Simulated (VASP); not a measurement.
# CaMgB5 (P4/mmm) in VASP: further runs

Runs on CaMgB5. Level: PBE. Tasks: single point, relaxation of cell and atoms.

Program: VASP 6.6.1. These are calculated values, not measurements. Logs are shortened: lines on timing, memory, paths and dates and some standing lists are left out, and cuts for length are marked.

## Step 1: The cell of the first run

The structure is tetragonal, space group P4/mmm (No. 123). Conventional cell: a = 3.358 Å, b = 3.358 Å, c = 7.278 Å, α = 90.00°, β = 90.00°, γ = 90.00°. Ca (site symmetry 4/mmm) has 12 B at 2.37 to 2.45 Å within 3.1 Å. Mg (site symmetry 4/mmm) has 8 B at 2.50 Å and 4 Mg at 3.36 Å within 3.4 Å. B (site symmetry 2mm) has 6 B at 2.37 to 2.45 Å and 2 Ca at 2.45 Å and 2 Mg at 2.50 Å within 3.1 Å. B (site symmetry 4/mmm) has 4 Ca at 2.37 Å and 8 B at 2.45 Å within 3.1 Å.

The cell was generated, and may not be a known phase.

## Step 2: Single point, PBE

Input file INCAR:

```
  ALGO = Normal
  EDIFF = 1E-6
  ENCUT = 520
  GGA = PE
  ISIF = 2
  ISMEAR = 0
  LASPH = T
  LCHARG = T
  LELF = T
  LREAL = F
  LVHAR = T
  LWAVE = F
  NBANDS = 22
  NELM = 80
  PREC = Accurate
  SIGMA = 0.1
```

Input file KPOINTS:

```
k-points
0
Gamma
  6 6 4
```

Input file POSCAR:

```
CaMgB5
1.0
    3.3580243090      0.0000000000      0.0000000000
    0.0000000000      3.3580243090      0.0000000000
    0.0000000000      0.0000000000      7.2777296303
Ca Mg B
1 1 5
Direct
    0.5000000000      0.5000000000      0.0000000000
    0.0000000000      0.0000000000      0.5000000000
    0.0000000000      0.5000000000      0.2445679847
    0.0000000000      0.5000000000      0.7554320153
    0.5000000000      0.0000000000      0.2445679847
    0.5000000000      0.0000000000      0.7554320153
    0.0000000000      0.0000000000      0.0000000000
```

Potentials or basis: VASP PAW PBE potentials, release 64 (Ca_sv, Mg, B).

Run with:

```bash
$ cat potpaw_PBE.64/Ca_sv/POTCAR potpaw_PBE.64/Mg/POTCAR potpaw_PBE.64/B/POTCAR > POTCAR
$ mpirun -np 1 vasp_std > vasp.out
```

OUTCAR:

```text
EDIFF = 1E-6
   ENCUT = 520
   GGA = PE
   ISIF = 2
   ISMEAR = 0
   LASPH = T
   LREAL = F
   NELM = 80
   PREC = Accurate

 ion  position               nearest neighbor table
   1  0.500  0.500  0.000-   7 2.37   7 2.37   7 2.37   7 2.37   3 2.45   5 2.45   6 2.45   4 2.45
                             3 2.45   4 2.45   5 2.45   6 2.45
   2  0.000  0.000  0.500-   3 2.50   4 2.50   5 2.50   6 2.50   3 2.50   4 2.50   5 2.50   6 2.50

   3  0.000  0.500  0.245-   1 2.45   1 2.45   2 2.50   2 2.50
   4  0.000  0.500  0.755-   1 2.45   1 2.45   2 2.50   2 2.50
   5  0.500  0.000  0.245-   1 2.45   1 2.45   2 2.50   2 2.50
   6  0.500  0.000  0.755-   1 2.45   1 2.45   2 2.50   2 2.50
   7  0.000  0.000  0.000-   1 2.37   1 2.37   1 2.37   1 2.37

  LATTYP: Found a simple tetragonal cell.
 ALAT       =     3.3580243090
 C/A-ratio  =     2.1672653205

  Lattice vectors:

 A1 = (   3.3580243090,   0.0000000000,   0.0000000000)
 A2 = (   0.0000000000,   3.3580243090,   0.0000000000)
 A3 = (   0.0000000000,   0.0000000000,   7.2777296303)

Analysis of symmetry for initial positions (statically):
=====================================================================
 Subroutine PRICEL returns:
 Original cell was already a primitive cell.

 Routine SETGRP: Setting up the symmetry group for a
 simple tetragonal supercell.

 Subroutine GETGRP returns: Found 16 space group operations
 (whereof 16 operations were pure point group operations)
 out of a pool of 16 trial point group operations.

The static configuration has the point symmetry D_4h.

Analysis of symmetry for dynamics (positions and initial velocities):
=====================================================================
 Subroutine PRICEL returns:
 Original cell was already a primitive cell.

 Routine SETGRP: Setting up the symmetry group for a
 simple tetragonal supercell.

 Subroutine GETGRP returns: Found 16 space group operations
 (whereof 16 operations were pure point group operations)
 out of a pool of 16 trial point group operations.

The dynamic configuration has the point symmetry D_4h.

 Subroutine INISYM returns: Found 16 space group operations
 (whereof 16 operations are pure point group operations),
 and found     1 'primitive' translations

----------------------------------------------------------------------------------------

                                     Primitive cell

  volume of cell :      82.0661

  direct lattice vectors                    reciprocal lattice vectors
     3.358024309  0.000000000  0.000000000     0.297794152  0.000000000  0.000000000
     0.000000000  3.358024309  0.000000000     0.000000000  0.297794152  0.000000000
     0.000000000  0.000000000  7.277729630     0.000000000  0.000000000  0.137405489

  length of vectors
     3.358024309  3.358024309  7.277729630     0.297794152  0.297794152  0.137405489

  position of ions in fractional coordinates (direct lattice)
     0.500000000  0.500000000  0.000000000
     0.000000000  0.000000000  0.500000000
     0.000000000  0.500000000  0.244567985
     0.000000000  0.500000000  0.755432015
     0.500000000  0.000000000  0.244567985
     0.500000000  0.000000000  0.755432015
     0.000000000  0.000000000  0.000000000

  ion indices of the primitive-cell ions
   primitive index   ion index
                 1           1
                 2           2
                 3           3
                 4           4
                 5           5
                 6           6
                 7           7

----------------------------------------------------------------------------------------

 KPOINTS: k-points

Automatic generation of k-mesh.
 Grid dimensions read from file:
 generate k-points for:    6    6    4

 Generating k-lattice:

  Cartesian coordinates                     Fractional coordinates (reciprocal lattice)
     0.049632359  0.000000000  0.000000000     0.166666667  0.000000000  0.000000000
     0.000000000  0.049632359  0.000000000     0.000000000  0.166666667  0.000000000
     0.000000000  0.000000000  0.034351372     0.000000000  0.000000000  0.250000000

  Length of vectors
     0.049632359  0.049632359  0.034351372

  Shift w.r.t. Gamma in fractional coordinates (k-lattice)
     0.000000000  0.000000000  0.000000000

 Subroutine IBZKPT returns following result:
 ===========================================

 Found     30 irreducible k-points:

 Following reciprocal coordinates:
            Coordinates               Weight
  0.000000  0.000000  0.000000      1.000000
  0.166667  0.000000  0.000000      4.000000
  0.333333  0.000000  0.000000      4.000000
  0.500000  0.000000  0.000000      2.000000
  0.166667  0.166667  0.000000      4.000000
  0.333333  0.166667  0.000000      8.000000
[... 16 lines left out ...]
  0.333333  0.000000  0.500000      4.000000
  0.500000  0.000000  0.500000      2.000000
 [... further k-points ...]
   k-points           NKPTS =     30   k-points in BZ     NKDIM =     30   number of bands    NBANDS=     22
   number of dos      NEDOS =    301   number of ions     NIONS =      7
   total plane-waves  NPLWV =  42336
   dimension x,y,z NGX =    28 NGY =   28 NGZ =   54
   dimension x,y,z NGXF=    56 NGYF=   56 NGZF=  108
   ions per type =               1   1   5
   NGX,Y,Z   is equivalent  to a cutoff of  13.86, 13.86, 12.34 a.u.
   NGXF,Y,Z  is equivalent  to a cutoff of  27.72, 27.72, 24.67 a.u.
 SYSTEM =  unknown system
   PREC   = accura    normal or accurate (medium, high low for compatibility)
   ISTART =      0    job   : 0-new  1-cont  2-samecut
   ICHARG =      2    charge: 1-file 2-atom 10-const
   ISPIN  =      1    spin polarized calculation?
   LNONCOLLINEAR =      F non collinear calculations
   LSORBIT =      F    spin-orbit coupling
   LASPH  =      T    aspherical Exc in radial PAW
   ENCUT  =  520.0 eV  38.22 Ry    6.18 a.u.   6.24  6.24 13.53*2*pi/ulx,y,z
   NELM   =     80;   NELMIN=  2; NELMDL= -5     # of ELM steps
   EDIFF  = 0.1E-05   stopping-criterion for ELM
   LREAL  =      F    real-space projection
   EDIFFG = 0.1E-04   stopping-criterion for IOM
   NSW    =      0    number of steps for IOM
   IBRION =     -1    ionic relax: 0-MD 1-quasi-New 2-CG
   NFREE  =      0    steps in history (QN), initial steepest desc. (CG)
   ISIF   =      2    stress and relaxation
   ISYM   =      2    0-nonsym 1-usesym 2-fastsym
   POTIM  = 0.5000    time-step for ionic-motion
   TEBEG  =    0.0;   TEEND  =   0.0 temperature during run
   PSTRESS=    0.0 pullay stress
   NELECT =      27.0000    total number of electrons
   NUPDOWN=      -1.0000    fix difference up-down
   EMIN   =  10.00;   EMAX   =-10.00  energy-range for DOS
   EFERMI =   0.00;   METHOD = LEGACY
   ISMEAR =     0;   SIGMA  =   0.10  broadening in eV -4-tet -1-fermi 0-gaus
   EFERMI_NEDOS =   21; number of points for ismear=-14 and -15
   IALGO  =     38    algorithm
   IMIX   =      4    mixing-type and parameters
     AMIX     =   0.40;   BMIX     =  1.00
     AMIX_MAG =   1.60;   BMIX_MAG =  1.00
  volume/ion in A,a.u.               =      11.72        79.12
  Fermi-wavevector in a.u.,A,eV,Ry     =   1.130164  2.135701 17.378329  1.277271
  Thomas-Fermi vector in A             =   2.266860
   LORBIT       =      0    0 simple, 1 ext, 2 COOP (PROOUT), +10 PAW based schemes
   GGA     = PE    functional components
   LHFCALC =     F    Hartree Fock is set to
   AEXX    =    0.0000 exact exchange contribution
   IVDW    =     0    specifies the selected vdW correction
   LEPSILON=     F    determine dielectric tensor
   LRPA    =     F    only Hartree local field effects (RPA)
 non-spin polarized calculation
 Gauss-broadening in eV      SIGMA  =   0.10
  energy-cutoff  :      520.00
  volume of cell :       82.07
 maximum number of plane-waves:      2224
 NGX is ok and might be reduce to    28

 number of electron      27.0000000 magnetization

 Free energy of the ion-electron system (eV)
  ---------------------------------------------------
  ext. energy  EPLUGINS =         0.00000000
  ---------------------------------------------------
  free energy    TOTEN  =       -26.37862280 eV

  energy without entropy =      -26.36735177  energy(sigma->0) =      -26.37298729

 E-fermi :   4.1073     XC(G=0): -10.6111

 val. band max:        4.1027818968   @ k =   0.5000   0.1667   0.2500
 cond. band min:       4.1723883223   @ k =   0.3333   0.0000   0.5000
 fundamental gap:      0.0696064255
 Fermi energy:         4.1072926397

 k-point     1 :       0.0000    0.0000    0.0000
  band No.  band energies     occupation
      1     -33.5856      2.00000
      2     -15.1997      2.00000
      3     -14.7540      2.00000
      4     -14.7540      2.00000
      5      -6.6993      2.00000
      6      -4.8028      2.00000
[... 14 lines left out ...]
     21      10.0728      0.00000
     22      10.6615      0.00000

 k-point     2 :       0.1667    0.0000    0.0000
  band No.  band energies     occupation
      1     -33.5726      2.00000
      2     -15.1658      2.00000
      3     -14.9384      2.00000
      4     -14.7309      2.00000
      5      -6.3133      2.00000
      6      -4.5958      2.00000
[... 14 lines left out ...]
     21       9.8360      0.00000
     22      10.8723      0.00000

 k-point     3 :       0.3333    0.0000    0.0000
  band No.  band energies     occupation
      1     -33.5464      2.00000
      2     -15.2810      2.00000
      3     -15.0969      2.00000
      4     -14.6840      2.00000
      5      -5.2608      2.00000
      6      -4.0097      2.00000
[... 14 lines left out ...]
     21       9.1183      0.00000
     22       9.4245      0.00000
[... 476 lines left out ...]
 k-point    23 :       0.3333    0.0000    0.5000
  band No.  band energies     occupation
      1     -33.5464      2.00000
      2     -15.2809      2.00000
      3     -15.0973      2.00000
      4     -14.6840      2.00000
      5      -4.9641      2.00000
      6      -4.5385      2.00000
[... 14 lines left out ...]
     21       9.2586      0.00000
     22       9.3124      0.00000

 k-point    24 :       0.5000    0.0000    0.5000
  band No.  band energies     occupation
      1     -33.5333      2.00000
      2     -15.4413      2.00000
      3     -15.0620      2.00000
      4     -14.6603      2.00000
      5      -3.8215      2.00000
      6      -3.6445      2.00000
[... 14 lines left out ...]
     21       8.6390      0.00000
     22       9.2888      0.00000

 [... further k-points ...]

------------------------ aborting loop because EDIFF is reached ----------------------------------------

  FORCE on cell =-STRESS in cart. coord.  units (eV):
  Direction    XX          YY          ZZ          XY          YZ          ZX
  --------------------------------------------------------------------------------------
  -------------------------------------------------------------------------------------
  Total        0.0455971      0.0455971     -0.0493773      0.0000000      0.0000000      0.0000000
  in kB        0.8901928      0.8901928     -0.9639933      0.0000000      0.0000000      0.0000000
  external PRESSURE =       0.2721307 kB  Pullay stress =       0.0000000 kB

 VOLUME and BASIS-vectors are now :
 -----------------------------------------------------------------------------
  energy-cutoff  :      520.00
  volume of cell :       82.07
      direct lattice vectors                 reciprocal lattice vectors
     3.358024309  0.000000000  0.000000000     0.297794152  0.000000000  0.000000000
     0.000000000  3.358024309  0.000000000     0.000000000  0.297794152  0.000000000
     0.000000000  0.000000000  7.277729630     0.000000000  0.000000000  0.137405489

 POSITION                                       TOTAL-FORCE (eV/Angst)
 -----------------------------------------------------------------------------------
      1.67901      1.67901      0.00000        -0.000000      0.000000      0.000000
      0.00000      0.00000      3.63886        -0.000000      0.000000      0.000000
      0.00000      1.67901      1.77990         0.000000      0.000000      0.025762
      0.00000      1.67901      5.49783        -0.000000      0.000000     -0.025762
      1.67901      0.00000      1.77990        -0.000000     -0.000000      0.025762
      1.67901      0.00000      5.49783        -0.000000      0.000000     -0.025762
      0.00000      0.00000      0.00000        -0.000000      0.000000      0.000000
 -----------------------------------------------------------------------------------
    total drift:                                0.000000      0.000000     -0.000000

  FREE ENERGIE OF THE ION-ELECTRON SYSTEM (eV)
  ---------------------------------------------------
  free  energy   TOTEN  =       -26.3786228049 eV

  energy  without entropy=      -26.3673517671  energy(sigma->0) =      -26.37298729
```

It took 91 s on 1 thread of Intel Xeon 8481C, shared host; peak memory 0.22 GiB.

What came out:

```yaml
Free_energy: -26.3786 eV
Pressure: 0.0 GPa
Largest_force: 0.026 eV/Å
Band_gap_on_the_k_mesh: zero (an odd number of electrons rules out a gap without spin polarisation)
```

Forces on the atoms (eV/Å):
```
Ca   0.000  0.000  0.000
Mg   0.000  0.000  0.000
B    0.000  0.000  0.026
B    0.000  0.000 -0.026
B    0.000  0.000  0.026
B    0.000  0.000 -0.026
B    0.000  0.000  0.000
```

Stress tensor (GPa, compression positive):
```
 0.09  0.00  0.00
 0.00  0.09  0.00
 0.00  0.00 -0.10
```

Caveat: an odd number of electrons without spin polarisation forces a metal; a magnetic or distorted state may lie lower.

(Part 1 of 2 ends here.)

The gap in the log of VASP goes by the Fermi energy; the results here count the filled bands.